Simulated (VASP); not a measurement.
# CaO (P1) in VASP: relaxation of cell and atoms with PBE

Aim: the relaxation of cell and atoms of CaO with PBE.

All numbers are computed with VASP 6.6.1; they aren't measurements. Logs are shortened: lines on timing, memory, paths and dates and some standing lists are left out, and cuts for length are marked.

### Step 1. The cell of the first run

The typed cell holds 4 atoms: a = 3.442 Å, b = 3.403 Å, c = 6.004 Å, α = 73.18°, β = 73.43°, γ = 60.77°.

### Step 2. Relaxation of cell and atoms, PBE

INCAR reads:

```
PREC     = Accurate       # precision mode
ENCUT    = 600            # plane-wave cutoff, eV
EDIFF    = 1E-7           # SCF threshold, eV
ISMEAR   = 0              # smearing method
SIGMA    = 0.1            # smearing width, eV
LREAL    = F              # projectors in reciprocal space
LASPH    = T              # aspherical terms in the spheres
NELM     = 100            # most SCF steps
ALGO     = Normal         # electronic algorithm
ISIF     = 3              # what is computed and relaxed
LWAVE    = F              # write WAVECAR
LCHARG   = F              # write CHGCAR
GGA      = PE             # functional
IBRION   = 2              # ionic algorithm
NSW      = 80             # ionic steps
EDIFFG   = -0.025         # ionic threshold
```

KPOINTS reads:

```
regular mesh
0
Gamma
  6 6 6
```

POSCAR reads:

```
CaO
1.0
   -0.0298635839      2.4217900487      2.4455350668
    2.4037167181      2.4091289704     -0.0172025056
   -2.4599221041      4.8916658325     -2.4637572179
Ca O
2 2
Direct
    0.0190514560      0.0014559188      0.0048837953
    0.4742330546      0.4936826562      0.5066245208
    0.7457039452      0.7984130502      0.7572073658
    0.2610115441      0.2064483749      0.2312843181
```

Potentials or basis: VASP PAW PBE potentials, release 64 (Ca_sv, O).

The run is started by

```bash
$ cat potpaw_PBE.64/Ca_sv/POTCAR potpaw_PBE.64/O/POTCAR > POTCAR
$ mpirun -np 1 vasp_std > vasp.out
```

OUTCAR:

```text
PREC = Accurate
   ENCUT = 600
   EDIFF = 1E-7
   ISMEAR = 0
   LREAL = F
   LASPH = T
   NELM = 100
   ISIF = 3
   GGA = PE
   IBRION = 2
   NSW = 80
   EDIFFG = -0.025

 ion  position               nearest neighbor table
   1  0.019  0.001  0.005-   4 2.19   3 2.37   3 2.39   4 2.43   4 2.49   3 2.53
   2  0.474  0.494  0.507-   3 2.31   4 2.41   3 2.42   4 2.56
   3  0.746  0.798  0.757-   2 2.31   1 2.37   1 2.39   2 2.42   1 2.53
   4  0.261  0.206  0.231-   1 2.19   2 2.41   1 2.43   1 2.49   2 2.56

  LATTYP: Found a triclinic cell.
 ALAT       =     3.4032414524
 B/A-ratio  =     1.0173548239
 C/A-ratio  =     1.7642418966
 COS(alpha) =     0.0009253213
 COS(beta)  =     0.2894300343
 COS(gamma) =     0.4974516215

  Lattice vectors:

 A1 = (   2.4037167181,   2.4091289704,  -0.0172025056)
 A2 = (   2.4335803020,  -0.0126610783,  -2.4627375724)
 A3 = (  -2.4599221041,   4.8916658325,  -2.4637572179)

Analysis of symmetry for initial positions (statically):
=====================================================================
 Subroutine PRICEL returns:
 Original cell was already a primitive cell.

 Routine SETGRP: Setting up the symmetry group for a
 triclinic supercell.

 Subroutine GETGRP returns: Found  1 space group operations
 (whereof  1 operations were pure point group operations)
 out of a pool of  2 trial point group operations.

The static configuration has the point symmetry C_1 .

Analysis of symmetry for dynamics (positions and initial velocities):
=====================================================================
 Subroutine PRICEL returns:
 Original cell was already a primitive cell.

 Routine SETGRP: Setting up the symmetry group for a
 triclinic supercell.

 Subroutine GETGRP returns: Found  1 space group operations
 (whereof  1 operations were pure point group operations)
 out of a pool of  2 trial point group operations.

The dynamic configuration has the point symmetry C_1 .

 Subroutine INISYM returns: Found  1 space group operations
 (whereof  1 operations are pure point group operations),
 and found     1 'primitive' translations

----------------------------------------------------------------------------------------

                                     Primitive cell

  volume of cell :      57.8674

  direct lattice vectors                    reciprocal lattice vectors
    -0.029863584  2.421790049  2.445535067    -0.101116643  0.103071651  0.305602813
     2.403716718  2.409128970 -0.017202506     0.309836534  0.105230225 -0.100424928
    -2.459922104  4.891665833 -2.463757218    -0.102532124  0.101574583 -0.101840409

  length of vectors
     3.441889109  3.403241452  6.004141155     0.337996184  0.342282404  0.176640033

  position of ions in fractional coordinates (direct lattice)
     0.019051456  0.001455919  0.004883795
     0.474233055  0.493682656  0.506624521
     0.745703945  0.798413050  0.757207366
     0.261011544  0.206448375  0.231284318

  ion indices of the primitive-cell ions
   primitive index   ion index
                 1           1
                 2           2
                 3           3
                 4           4

----------------------------------------------------------------------------------------

 KPOINTS: regular mesh

Automatic generation of k-mesh.
 Grid dimensions read from file:
 generate k-points for:    6    6    6

 Generating k-lattice:

  Cartesian coordinates                     Fractional coordinates (reciprocal lattice)
    -0.016852774  0.017178608  0.050933802     0.166666667 -0.000000000  0.000000000
     0.051639422  0.017538371 -0.016737488     0.000000000  0.166666667 -0.000000000
    -0.017088687  0.016929097 -0.016973402     0.000000000  0.000000000  0.166666667

  Length of vectors
     0.056332697  0.057047067  0.029440006

  Shift w.r.t. Gamma in fractional coordinates (k-lattice)
     0.000000000  0.000000000  0.000000000

 Subroutine IBZKPT returns following result:
 ===========================================

 Found    112 irreducible k-points:

 Following reciprocal coordinates:
            Coordinates               Weight
  0.000000  0.000000  0.000000      1.000000
  0.166667 -0.000000  0.000000      2.000000
  0.333333 -0.000000  0.000000      2.000000
  0.500000 -0.000000 -0.000000      1.000000
 -0.000000  0.166667  0.000000      2.000000
  0.166667  0.166667  0.000000      2.000000
[... 16 lines left out ...]
  0.333333 -0.000000  0.166667      2.000000
  0.500000 -0.000000  0.166667      2.000000
 [... further k-points ...]
   k-points           NKPTS =    112   k-points in BZ     NKDIM =    112   number of bands    NBANDS=     20
   number of dos      NEDOS =    301   number of ions     NIONS =      4
   total plane-waves  NPLWV =  37632
   dimension x,y,z NGX =    28 NGY =   28 NGZ =   48
   dimension x,y,z NGXF=    56 NGYF=   56 NGZF=   96
   ions per type =               2   2
   NGX,Y,Z   is equivalent  to a cutoff of  13.52, 13.68, 13.29 a.u.
   NGXF,Y,Z  is equivalent  to a cutoff of  27.05, 27.36, 26.58 a.u.
 SYSTEM =  unknown system
   PREC   = accura    normal or accurate (medium, high low for compatibility)
   ISTART =      0    job   : 0-new  1-cont  2-samecut
   ICHARG =      2    charge: 1-file 2-atom 10-const
   ISPIN  =      1    spin polarized calculation?
   LNONCOLLINEAR =      F non collinear calculations
   LSORBIT =      F    spin-orbit coupling
   LASPH  =      T    aspherical Exc in radial PAW
   ENCUT  =  600.0 eV  44.10 Ry    6.64 a.u.   6.87  6.80 11.99*2*pi/ulx,y,z
   NELM   =    100;   NELMIN=  2; NELMDL= -5     # of ELM steps
   EDIFF  = 0.1E-06   stopping-criterion for ELM
   LREAL  =      F    real-space projection
   EDIFFG = -.3E-01   stopping-criterion for IOM
   NSW    =     80    number of steps for IOM
   IBRION =      2    ionic relax: 0-MD 1-quasi-New 2-CG
   NFREE  =      1    steps in history (QN), initial steepest desc. (CG)
   ISIF   =      3    stress and relaxation
   ISYM   =      2    0-nonsym 1-usesym 2-fastsym
   POTIM  = 0.5000    time-step for ionic-motion
   TEBEG  =    0.0;   TEEND  =   0.0 temperature during run
   PSTRESS=    0.0 pullay stress
   NELECT =      32.0000    total number of electrons
   NUPDOWN=      -1.0000    fix difference up-down
   EMIN   =  10.00;   EMAX   =-10.00  energy-range for DOS
   EFERMI =   0.00;   METHOD = LEGACY
   ISMEAR =     0;   SIGMA  =   0.10  broadening in eV -4-tet -1-fermi 0-gaus
   EFERMI_NEDOS =   21; number of points for ismear=-14 and -15
   IALGO  =     38    algorithm
   IMIX   =      4    mixing-type and parameters
     AMIX     =   0.40;   BMIX     =  1.00
     AMIX_MAG =   1.60;   BMIX_MAG =  1.00
  volume/ion in A,a.u.               =      14.47        97.63
  Fermi-wavevector in a.u.,A,eV,Ry     =   1.343734  2.539290 24.566980  1.805622
  Thomas-Fermi vector in A             =   2.471785
   LORBIT       =      0    0 simple, 1 ext, 2 COOP (PROOUT), +10 PAW based schemes
   GGA     = PE    functional components
   LHFCALC =     F    Hartree Fock is set to
   AEXX    =    0.0000 exact exchange contribution
   IVDW    =     0    specifies the selected vdW correction
   LEPSILON=     F    determine dielectric tensor
   LRPA    =     F    only Hartree local field effects (RPA)
 conjugate gradient relaxation of ions
 non-spin polarized calculation
 Gauss-broadening in eV      SIGMA  =   0.10
  energy-cutoff  :      600.00
  volume of cell :       57.87
 maximum number of plane-waves:      1947
   NGX = 13   NGY = 13   NGZ = 23

--------------------------------------- Ionic step        1  -------------------------------------------

 number of electron      32.0000004 magnetization

 Free energy of the ion-electron system (eV)
  ---------------------------------------------------
  ext. energy  EPLUGINS =         0.00000000
  ---------------------------------------------------
  free energy    TOTEN  =       -25.35353750 eV

  energy without entropy =      -25.35353750  energy(sigma->0) =      -25.35353750

------------------------ aborting loop because EDIFF is reached ----------------------------------------

  FORCE on cell =-STRESS in cart. coord.  units (eV):
  Direction    XX          YY          ZZ          XY          YZ          ZX
  --------------------------------------------------------------------------------------
  -------------------------------------------------------------------------------------
  Total       -0.2902117      0.9561581     -0.7885087      0.2351846      0.1635115      0.2080521
  in kB       -8.0351016     26.4731816    -21.8314647      6.5115647      4.5271492      5.7603445
  external PRESSURE =      -1.1311282 kB  Pullay stress =       0.0000000 kB
[... 95 lines left out ...]
  FREE ENERGIE OF THE ION-ELECTRON SYSTEM (eV)
  ---------------------------------------------------
  free  energy   TOTEN  =       -25.5433994165 eV

  energy  without entropy=      -25.5433994165  energy(sigma->0) =      -25.54339942

[... ionic steps 4 to 8 ...]

--------------------------------------- Ionic step        9  -------------------------------------------

 number of electron      32.0000002 magnetization

------------------------ aborting loop because EDIFF is reached ----------------------------------------

  FORCE on cell =-STRESS in cart. coord.  units (eV):
  Direction    XX          YY          ZZ          XY          YZ          ZX
  --------------------------------------------------------------------------------------
  -------------------------------------------------------------------------------------
  Total        0.0750623      0.1582397      0.0320647     -0.0006577      0.0065631      0.0156146
  in kB        2.1295627      4.4893564      0.9096943     -0.0186587      0.1861988      0.4429957
  external PRESSURE =       2.5095378 kB  Pullay stress =       0.0000000 kB
[... 61 lines left out ...]
  energy  without entropy=      -25.6175356692  energy(sigma->0) =      -25.61753567

--------------------------------------- Ionic step       11  -------------------------------------------

 number of electron      32.0000003 magnetization

 Free energy of the ion-electron system (eV)
  ---------------------------------------------------
  ext. energy  EPLUGINS =         0.00000000
  ---------------------------------------------------
  free energy    TOTEN  =       -25.61755846 eV

  energy without entropy =      -25.61755846  energy(sigma->0) =      -25.61755846

 E-fermi :   2.6800     XC(G=0): -10.3786

 val. band max:        2.2383056628   @ k =   0.0000   0.0000   0.0000
 cond. band min:       5.8755567430   @ k =  -0.0000   0.5000   0.5000
 fundamental gap:      3.6372510802
 Fermi energy:         2.6800195630

 k-point     1 :       0.0000    0.0000    0.0000
  band No.  band energies     occupation
      1     -35.4819      2.00000
      2     -35.3873      2.00000
      3     -17.2889      2.00000
      4     -16.3121      2.00000
      5     -16.3105      2.00000
      6     -16.2601      2.00000
[... 12 lines left out ...]
     19       8.4116      0.00000
[... 513 lines left out ...]
      4     -16.8516      2.00000
      5     -16.5495      2.00000
      6     -16.4327      2.00000
[... 12 lines left out ...]
     19       9.7191      0.00000
     20      10.2360      0.00000

 [... further k-points ...]

------------------------ aborting loop because EDIFF is reached ----------------------------------------

  FORCE on cell =-STRESS in cart. coord.  units (eV):
  Direction    XX          YY          ZZ          XY          YZ          ZX
  --------------------------------------------------------------------------------------
  -------------------------------------------------------------------------------------
  Total        0.0191172     -0.0506384     -0.0339131      0.0129971      0.0010515      0.0049217
  in kB        0.5408098     -1.4325191     -0.9593730      0.3676779      0.0297472      0.1392313
  external PRESSURE =      -0.6170274 kB  Pullay stress =       0.0000000 kB
[... 19 lines left out ...]
  FREE ENERGIE OF THE ION-ELECTRON SYSTEM (eV)
  ---------------------------------------------------
  free  energy   TOTEN  =       -25.6175584645 eV

  energy  without entropy=      -25.6175584645  energy(sigma->0) =      -25.61755846

 reached required accuracy - stopping structural energy minimisation
```

It took 8.6 min on 1 thread of Intel Xeon 6975P-C (Granite Rapids), shared host; peak memory 0.3 GiB.

Results:

```yaml
Free_energy: -25.6176 eV
Relaxed_volume: 14.16 Å³/atom
Relaxed_cell: a = 3.423 Å, b = 3.420 Å, c = 5.928 Å, α = 73.16°, β = 73.19°, γ = 59.99°
Space_group_after_relaxing_to_0.1_Å: Fm-3m (No. 225)
Energy_gained_by_relaxing: 66.0 meV/atom
Ionic_steps: 11
Pressure_after_relaxing: -0.1 GPa
Largest_force_after_relaxing: 0.024 eV/Å
Band_gap_on_the_k_mesh: 3.64 eV (least direct gap 4.02 eV)
```

Forces in eV/Å, atoms in the order of the input:
```
Ca   0.009  0.002 -0.004
Ca  -0.013  0.011 -0.005
O    0.021 -0.002  0.012
O   -0.017 -0.011 -0.002
```

The path:
```tsv
step	energy change (eV)	largest force (eV/Å)	pressure (GPa)	volume (Å³)
1	0.0000	1.5888	-0.11	57.87
2	-0.1506	0.6991	-1.06	57.77
3	-0.1899	0.5463	-1.14	57.67
4	-0.2362	0.3488	0.29	56.61
5	-0.2439	0.3220	1.33	56.00
6	-0.2595	0.1382	-0.51	56.91
7	-0.2596	0.1265	-0.62	56.97
8	-0.2630	0.0824	0.11	56.55
9	-0.2630	0.0888	0.25	56.47
10	-0.2640	0.0289	-0.02	56.61
11	-0.2640	0.0243	-0.06	56.64
```

Final structure:
```xyz
4
Lattice="-0.0003 2.4205 2.4199 2.4172 2.4197 -0.0002 -2.4175 4.8422 -2.4193" Properties=species:S:1:pos:R:3 pbc="T T T"
Ca   -0.0016    7.2608   -2.4177
Ca    0.0017    4.8399    0.0001
O    -0.0038    7.2613   -0.0011
O     0.0024    2.4235   -0.0002
```

A k mesh can miss the band edges.
